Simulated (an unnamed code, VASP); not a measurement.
**One calculation of SnSe, two programs**

```xyz
2
Lattice="0.0000 3.0547 3.0547 3.0547 0.0000 3.0547 3.0547 3.0547 0.0000" Properties=species:S:1:pos:R:3 pbc="T T T"
Sn    0.0000    0.0000    0.0000
Se    1.5273    1.5273    1.5273
```

Alike in both runs: task relaxation of cell and atoms; functional PBE; k mesh 11 × 11 × 11; occupations fermi-dirac, width 0.05 eV; no spin polarisation.

```csv
,VASP,unnamed code
version,VASP 6.6.1,unnamed code
potentials or method,"VASP PAW PBE potentials, release 64 (Sn_d, Se)","PAW with the unnamed code's default frozen-core files, scalar-relativistic"
plane-wave cutoff (eV),500,420
valence electrons in the cell,20,30
```

|  | VASP | unnamed code | unnamed code less VASP |
| --- | --- | --- | --- |
| relaxed volume (Å³/atom) | 38.93 | 38.92 | -0.010 |
| relaxed cell length with the largest relative difference (Å) | 4.793 | 4.793 | -0.0004 |

VASP's potentials hold 20 valence electrons a cell and the unnamed code's 30, so a difference there can come from the potentials and not from the codes.

Noted on VASP's run: the volume moved by over 15 %.

Run times:

- unnamed code: 39 s of wall time on 1 thread of an Arm Neoverse V2, started by `dft run input.yaml --threads 1 --pin off --max-ram 2048MiB --backend cpu --events-out ev --progress --plain --runs-dir out`.

Each time is that of a single run on a host shared with other jobs, which can slow it. The unnamed code's time covers its whole relaxation, of 8 steps. The unnamed code was a development build. These times show the scale of the cost.
